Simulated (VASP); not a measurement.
# NaH (F-43m) in VASP: settings compared

NaH is run at these levels: r2SCAN+rVV10, r2SCAN, HSE06; tasks: single point.

All numbers are computed with VASP 6.6.1; they aren't measurements. Logs are shortened: lines on timing, memory, paths and dates and some standing lists are left out, and cuts for length are marked.

## 1. The cell of the first run

Symmetry: F-43m, No. 216, cubic system. Conventional cell: a = 5.194 Å, b = 5.194 Å, c = 5.194 Å, α = 90.00°, β = 90.00°, γ = 90.00°. Na (site symmetry -43m) has 4 H at 2.25 Å within 3.0 Å. Within 3.0 Å of H (site symmetry -43m) lie 4 Na at 2.25 Å.

## 2. Single point, r2SCAN+rVV10

POSCAR reads:

```
NaH
1.0
    0.0000000000      2.5969210614      2.5969210614
    2.5969210614      0.0000000000      2.5969210614
    2.5969210614      2.5969210614      0.0000000000
Na H
1 1
Direct
    0.0000000000      0.0000000000      0.0000000000
    0.2500000000      0.2500000000      0.2500000000
```

INCAR.step1 reads:

```
PREC = Accurate ; ENCUT = 550
ISMEAR = 0 ; SIGMA = 0.01
LREAL = F ; LASPH = T
NELM = 120 ; NBANDS = 11
GGA = PE ; ALGO = Normal
EDIFF = 1E-5 ; LWAVE = T
LCHARG = F ; GGA_COMPAT = F
```

INCAR.step2 reads:

```
PREC = Accurate ; ENCUT = 550
EDIFF = 1E-6 ; ISMEAR = 0
SIGMA = 0.01 ; LREAL = F
LASPH = T ; NELM = 120
ALGO = Normal ; ISIF = 2
LWAVE = F ; LCHARG = F
METAGGA = R2SCAN ; LMIXTAU = T
LUSE_VDW = T ; IVDW_NL = 2
BPARAM = 11.95 ; CPARAM = 0.0093
NBANDS = 11 ; ISTART = 1
GGA_COMPAT = F
```

KPOINTS reads:

```
regular mesh
0
Gamma
  6 6 6
```

Potentials or basis: VASP PAW PBE potentials, release 64 (Na_pv, H).

The run is started by

```console
> cat potpaw_PBE.64/Na_pv/POTCAR potpaw_PBE.64/H/POTCAR > POTCAR
> cp INCAR.step1 INCAR
> mpirun -np 1 vasp_std > vasp.out
> cp INCAR.step2 INCAR
> mpirun -np 1 vasp_std > vasp.out
```

OUTCAR:

```text
PREC = Accurate
   ENCUT = 550
   EDIFF = 1E-6
   ISMEAR = 0
   LREAL = F
   LASPH = T
   NELM = 120
   ISIF = 2
   METAGGA = R2SCAN
   IVDW_NL = 2
   BPARAM = 11.95
   ISTART = 1

 ion  position               nearest neighbor table
   1  0.000  0.000  0.000-
   2  0.250  0.250  0.250-

  LATTYP: Found a face centered cubic cell.
 ALAT       =     5.1938421228

  Lattice vectors:

 A1 = (   0.0000000000,   2.5969210614,   2.5969210614)
 A2 = (   2.5969210614,   0.0000000000,   2.5969210614)
 A3 = (   2.5969210614,   2.5969210614,   0.0000000000)

Analysis of symmetry for initial positions (statically):
=====================================================================
 Subroutine PRICEL returns:
 Original cell was already a primitive cell.

 Routine SETGRP: Setting up the symmetry group for a
 face centered cubic supercell.

 Subroutine GETGRP returns: Found 24 space group operations
 (whereof 24 operations were pure point group operations)
 out of a pool of 48 trial point group operations.

The static configuration has the point symmetry T_d .

Analysis of symmetry for dynamics (positions and initial velocities):
=====================================================================
 Subroutine PRICEL returns:
 Original cell was already a primitive cell.

 Routine SETGRP: Setting up the symmetry group for a
 face centered cubic supercell.

 Subroutine GETGRP returns: Found 24 space group operations
 (whereof 24 operations were pure point group operations)
 out of a pool of 48 trial point group operations.

The dynamic configuration has the point symmetry T_d .

 Subroutine INISYM returns: Found 24 space group operations
 (whereof 24 operations are pure point group operations),
 and found     1 'primitive' translations

----------------------------------------------------------------------------------------

                                     Primitive cell

  volume of cell :      35.0273

  direct lattice vectors                    reciprocal lattice vectors
     0.000000000  2.596921061  2.596921061    -0.192535694  0.192535694  0.192535694
     2.596921061  0.000000000  2.596921061     0.192535694 -0.192535694  0.192535694
     2.596921061  2.596921061  0.000000000     0.192535694  0.192535694 -0.192535694
[... 79 lines left out ...]
   IBRION =     -1    ionic relax: 0-MD 1-quasi-New 2-CG
   NFREE  =      0    steps in history (QN), initial steepest desc. (CG)
   ISIF   =      2    stress and relaxation
   ISYM   =      2    0-nonsym 1-usesym 2-fastsym
   POTIM  = 0.5000    time-step for ionic-motion
   TEBEG  =    0.0;   TEEND  =   0.0 temperature during run
   PSTRESS=    0.0 pullay stress
   NELECT =       8.0000    total number of electrons
   NUPDOWN=      -1.0000    fix difference up-down
   EMIN   =  10.00;   EMAX   =-10.00  energy-range for DOS
   EFERMI =   0.00;   METHOD = LEGACY
   ISMEAR =     0;   SIGMA  =   0.01  broadening in eV -4-tet -1-fermi 0-gaus
   EFERMI_NEDOS =   21; number of points for ismear=-14 and -15
   IALGO  =     38    algorithm
   IMIX   =      4    mixing-type and parameters
     AMIX     =   0.40;   BMIX     =  1.00
     AMIX_MAG =   1.60;   BMIX_MAG =  1.00
  volume/ion in A,a.u.               =      17.51       118.19
  Fermi-wavevector in a.u.,A,eV,Ry     =   1.000697  1.891044 13.624808  1.001395
  Thomas-Fermi vector in A             =   2.133071
   LORBIT       =      0    0 simple, 1 ext, 2 COOP (PROOUT), +10 PAW based schemes
   METAGGA = R2SCAN    functional components
   LHFCALC =     F    Hartree Fock is set to
   AEXX    =    0.0000 exact exchange contribution
   IVDW_NL    =     2    kernel type
   BPARAM     =11.9500
   IVDW    =     0    specifies the selected vdW correction
   LEPSILON=     F    determine dielectric tensor
   LRPA    =     F    only Hartree local field effects (RPA)
 non-spin polarized calculation
 Gauss-broadening in eV      SIGMA  =   0.01
  energy-cutoff  :      550.00
  volume of cell :       35.03
 maximum number of plane-waves:      1034
   NGX = 13   NGY = 13   NGZ = 13

 number of electron       8.0000009 magnetization

 Free energy of the ion-electron system (eV)
  ---------------------------------------------------
  ext. energy  EPLUGINS =         0.00000000
  ---------------------------------------------------
  free energy    TOTEN  =        -7.14913269 eV

  energy without entropy =       -7.14913269  energy(sigma->0) =       -7.14913269

 E-fermi :  -2.1554     XC(G=0):  -7.2622

 val. band max:       -2.2338375536   @ k =  -0.3333   0.5000   0.1667
 cond. band min:       1.7682268593   @ k =   0.5000   0.0000   0.0000
 fundamental gap:      4.0020644130
 Fermi energy:        -2.1554492775

 k-point     1 :       0.0000    0.0000    0.0000
  band No.  band energies     occupation
      1     -24.9539      2.00000
      2     -24.9539      2.00000
      3     -24.9539      2.00000
      4      -5.0352      2.00000
      5       6.5778      0.00000
      6      11.5696      0.00000
      7      11.5696      0.00000
      8      11.5696      0.00000
      9      14.8528      0.00000
     10      14.8528      0.00000
     11      14.8528      0.00000
[... 197 lines left out ...]
 k-point    16 :      -0.3333    0.5000    0.1667
  band No.  band energies     occupation
      1     -24.9922      2.00000
      2     -24.9769      2.00000
      3     -24.9704      2.00000
      4      -2.2338      2.00000
      5       3.7863      0.00000
      6       4.4838      0.00000
      7       6.3460      0.00000
      8      10.8298      0.00000
      9      14.0923      0.00000
     10      15.7722      0.00000
     11      18.8892      0.00000

------------------------ aborting loop because EDIFF is reached ----------------------------------------

  FORCE on cell =-STRESS in cart. coord.  units (eV):
  Direction    XX          YY          ZZ          XY          YZ          ZX
  --------------------------------------------------------------------------------------
  -------------------------------------------------------------------------------------
  Total       -0.0749553     -0.0749553     -0.0749553     -0.0000000     -0.0000000      0.0000000
  in kB       -3.4285187     -3.4285187     -3.4285187     -0.0000000     -0.0000000      0.0000000
  external PRESSURE =      -3.4285187 kB  Pullay stress =       0.0000000 kB

 VOLUME and BASIS-vectors are now :
 -----------------------------------------------------------------------------
  energy-cutoff  :      550.00
  volume of cell :       35.03
      direct lattice vectors                 reciprocal lattice vectors
     0.000000000  2.596921061  2.596921061    -0.192535694  0.192535694  0.192535694
     2.596921061  0.000000000  2.596921061     0.192535694 -0.192535694  0.192535694
     2.596921061  2.596921061  0.000000000     0.192535694  0.192535694 -0.192535694

 POSITION                                       TOTAL-FORCE (eV/Angst)
 -----------------------------------------------------------------------------------
      0.00000      0.00000      0.00000         0.000000     -0.000000      0.000000
      1.29846      1.29846      1.29846        -0.000000      0.000000     -0.000000
 -----------------------------------------------------------------------------------
    total drift:                               -0.000000     -0.000000     -0.000000

  FREE ENERGIE OF THE ION-ELECTRON SYSTEM (eV)
  ---------------------------------------------------
  free  energy   TOTEN  =        -7.1491326946 eV

  energy  without entropy=       -7.1491326946  energy(sigma->0) =       -7.14913269
```

OUTCAR.step1:

```text
PREC = Accurate
   ENCUT = 550
   ISMEAR = 0
   LREAL = F
   LASPH = T
[... 433 lines left out ...]
 -----------------------------------------------------------------------------------
      0.00000      0.00000      0.00000         0.000000     -0.000000      0.000000
      1.29846      1.29846      1.29846        -0.000000      0.000000     -0.000000
 -----------------------------------------------------------------------------------
    total drift:                                0.000000      0.000000      0.000000

  FREE ENERGIE OF THE ION-ELECTRON SYSTEM (eV)
  ---------------------------------------------------
  free  energy   TOTEN  =        -4.9900635458 eV

  energy  without entropy=       -4.9900635458  energy(sigma->0) =       -4.99006355
```

OSZICAR.step1:

```text
N       E                     dE             d eps       ncg     rms          rms(c)
DAV:   1     0.361504595876E+02    0.36150E+02   -0.45227E+03   352   0.709E+02
DAV:   2    -0.430981886411E+01   -0.40460E+02   -0.40031E+02   364   0.182E+02
DAV:   3    -0.552654030692E+01   -0.12167E+01   -0.12154E+01   420   0.321E+01
DAV:   4    -0.553668195261E+01   -0.10142E-01   -0.10140E-01   397   0.307E+00
DAV:   5    -0.553681179981E+01   -0.12985E-03   -0.12985E-03   400   0.346E-01    0.354E+00
DAV:   6    -0.508519918256E+01    0.45161E+00   -0.48712E-01   459   0.260E+00    0.158E+00
DAV:   7    -0.497810300411E+01    0.10710E+00   -0.44780E-01   405   0.210E+00    0.413E-01
DAV:   8    -0.498987564328E+01   -0.11773E-01   -0.22561E-02   364   0.101E+00    0.101E-01
DAV:   9    -0.499004267234E+01   -0.16703E-03   -0.24384E-03   414   0.377E-01    0.234E-02
DAV:  10    -0.499003788864E+01    0.47837E-05   -0.10671E-04   382   0.845E-02    0.746E-03
DAV:  11    -0.499006463240E+01   -0.26744E-04   -0.45707E-05   394   0.265E-02    0.842E-03
DAV:  12    -0.499006354583E+01    0.10866E-05   -0.45927E-06   356   0.810E-03
   1 F= -.49900635E+01 E0= -.49900635E+01  d E =-.180626E-23
```

Wall time 1.8 min (1 thread of Intel Xeon 8259CL, shared host); peak memory 0.25 GiB.

What came out:

```yaml
Free_energy: -7.1491 eV
Pressure: -0.3 GPa
Band_gap_on_the_k_mesh: 4.00 eV (least direct gap 4.68 eV)
```

Caveat: the structure was generated, so it needn't be the stable form of NaH; the PAW data sets were made with another functional, which shifts forces and pressure a little. A k mesh can miss the band edges.

## 3. Single point, r2SCAN

POSCAR is that of step 2.

INCAR.step1 reads:

```
SYSTEM = NaH
PREC = Accurate ; ENCUT = 550
ISMEAR = 1 ; SIGMA = 0.5
LREAL = .False. ; LASPH = .True.
NELM = 120 ; NBANDS = 11
GGA = PE ; ALGO = Normal
EDIFF = 1E-5 ; LWAVE = .True.
LCHARG = .False. ; GGA_COMPAT = .False.
```

INCAR.step2 reads:

```
SYSTEM = NaH
PREC = Accurate ; ENCUT = 550
EDIFF = 1E-6 ; ISMEAR = 1
SIGMA = 0.5 ; LREAL = .False.
LASPH = .True. ; NELM = 120
ALGO = Normal ; ISIF = 2
LWAVE = .False. ; LCHARG = .True.
METAGGA = R2SCAN ; LMIXTAU = .True.
LELF = .True. ; LVHAR = .True.
NBANDS = 11 ; ISTART = 1
GGA_COMPAT = .False.
```

KPOINTS reads:

```
regular mesh
0
Gamma
  6 6 6
  0 0 0
```

Potentials or basis: VASP PAW PBE potentials, release 64 (Na_pv, H).

The run is started by

```console
> cat potpaw_PBE.64/Na_pv/POTCAR potpaw_PBE.64/H/POTCAR > POTCAR
> cp INCAR.step1 INCAR
> mpirun -np 1 vasp_std > vasp.out
> cp INCAR.step2 INCAR
> mpirun -np 1 vasp_std > vasp.out
```

OUTCAR:

```text
SYSTEM = NaH
   PREC = Accurate
   ENCUT = 550
   EDIFF = 1E-6
   ISMEAR = 1
   LREAL = .False.
   LASPH = .True.
   NELM = 120
   ISIF = 2
   METAGGA = R2SCAN
   ISTART = 1

 ion  position               nearest neighbor table
   1  0.000  0.000  0.000-
   2  0.250  0.250  0.250-

  LATTYP: Found a face centered cubic cell.
 ALAT       =     5.1938421228

  Lattice vectors:

 A1 = (   0.0000000000,   2.5969210614,   2.5969210614)
 A2 = (   2.5969210614,   0.0000000000,   2.5969210614)
 A3 = (   2.5969210614,   2.5969210614,   0.0000000000)

Analysis of symmetry for initial positions (statically):
=====================================================================
 Subroutine PRICEL returns:
 Original cell was already a primitive cell.

 Routine SETGRP: Setting up the symmetry group for a
 face centered cubic supercell.

 Subroutine GETGRP returns: Found 24 space group operations
 (whereof 24 operations were pure point group operations)
 out of a pool of 48 trial point group operations.

The static configuration has the point symmetry T_d .

[... 158 lines left out ...]
 k-point     1 :       0.0000    0.0000    0.0000
  band No.  band energies     occupation
      1     -24.9888      2.00000
      2     -24.9888      2.00000
      3     -24.9888      2.00000
      4      -5.0089      2.00000
      5       6.6328     -0.00000
      6      11.6009      0.00000
      7      11.6009      0.00000
      8      11.6009      0.00000
      9      14.9070      0.00000
     10      14.9070      0.00000
     11      14.9070      0.00000
[... 197 lines left out ...]
 k-point    16 :      -0.3333    0.5000    0.1667
  band No.  band energies     occupation
      1     -25.0268      2.00000
      2     -25.0116      2.00000
      3     -25.0051      2.00000
      4      -2.2339      1.73984
      5       3.8452     -0.00000
      6       4.5674     -0.00000
      7       6.3867     -0.00000
      8      10.8826      0.00000
      9      14.1373      0.00000
     10      15.8181      0.00000
     11      18.9326      0.00000

------------------------ aborting loop because EDIFF is reached ----------------------------------------

  FORCE on cell =-STRESS in cart. coord.  units (eV):
  Direction    XX          YY          ZZ          XY          YZ          ZX
  --------------------------------------------------------------------------------------
  -------------------------------------------------------------------------------------
  Total       -0.0393830     -0.0393830     -0.0393830      0.0000000      0.0000000      0.0000000
  in kB       -1.8014145     -1.8014145     -1.8014145      0.0000000      0.0000000      0.0000000
  external PRESSURE =      -1.8014145 kB  Pullay stress =       0.0000000 kB

 VOLUME and BASIS-vectors are now :
 -----------------------------------------------------------------------------
  energy-cutoff  :      550.00
  volume of cell :       35.03
      direct lattice vectors                 reciprocal lattice vectors
     0.000000000  2.596921061  2.596921061    -0.192535694  0.192535694  0.192535694
     2.596921061  0.000000000  2.596921061     0.192535694 -0.192535694  0.192535694
     2.596921061  2.596921061  0.000000000     0.192535694  0.192535694 -0.192535694

 POSITION                                       TOTAL-FORCE (eV/Angst)
 -----------------------------------------------------------------------------------
      0.00000      0.00000      0.00000         0.000000      0.000000      0.000000
      1.29846      1.29846      1.29846        -0.000000     -0.000000     -0.000000
 -----------------------------------------------------------------------------------
    total drift:                               -0.000000     -0.000000     -0.000000

  FREE ENERGIE OF THE ION-ELECTRON SYSTEM (eV)
  ---------------------------------------------------
  free  energy   TOTEN  =        -7.4505780994 eV

  energy  without entropy=       -7.4681475311  energy(sigma->0) =       -7.45643458
```

OSZICAR.step1:

```text
N       E                     dE             d eps       ncg     rms          rms(c)
DAV:   1     0.361556701496E+02    0.36156E+02   -0.45227E+03   352   0.709E+02
DAV:   2    -0.429910953909E+01   -0.40455E+02   -0.40037E+02   364   0.182E+02
DAV:   3    -0.551408500566E+01   -0.12150E+01   -0.12143E+01   420   0.321E+01
DAV:   4    -0.552421881325E+01   -0.10134E-01   -0.10133E-01   397   0.307E+00
DAV:   5    -0.552434855717E+01   -0.12974E-03   -0.12974E-03   400   0.345E-01    0.353E+00
DAV:   6    -0.507518677826E+01    0.44916E+00   -0.48598E-01   459   0.259E+00    0.158E+00
DAV:   7    -0.496845321218E+01    0.10673E+00   -0.44720E-01   405   0.209E+00    0.412E-01
DAV:   8    -0.498015857341E+01   -0.11705E-01   -0.22483E-02   364   0.101E+00    0.100E-01
DAV:   9    -0.498032248853E+01   -0.16392E-03   -0.24180E-03   414   0.376E-01    0.233E-02
DAV:  10    -0.498031787222E+01    0.46163E-05   -0.10635E-04   382   0.842E-02    0.744E-03
DAV:  11    -0.498034435976E+01   -0.26488E-04   -0.45338E-05   394   0.264E-02    0.839E-03
DAV:  12    -0.498034327871E+01    0.10811E-05   -0.45649E-06   348   0.805E-03
   1 F= -.49803433E+01 E0= -.49860632E+01  d E =0.171599E-01
```

Run time: 46 s. Hardware: 1 thread of Intel Xeon 8259CL, shared host; peak memory 0.16 GiB.

What came out:

- Free energy: -7.4506 eV
- Pressure: -0.2 GPa
- Band gap on the k mesh: 4.07 eV (least direct gap 4.74 eV)

Caveat: the structure was generated, so it needn't be the stable form of NaH; the PAW data sets were made with another functional, which shifts forces and pressure a little. A k mesh can miss the band edges.

(Continued in part 2 of 2.)
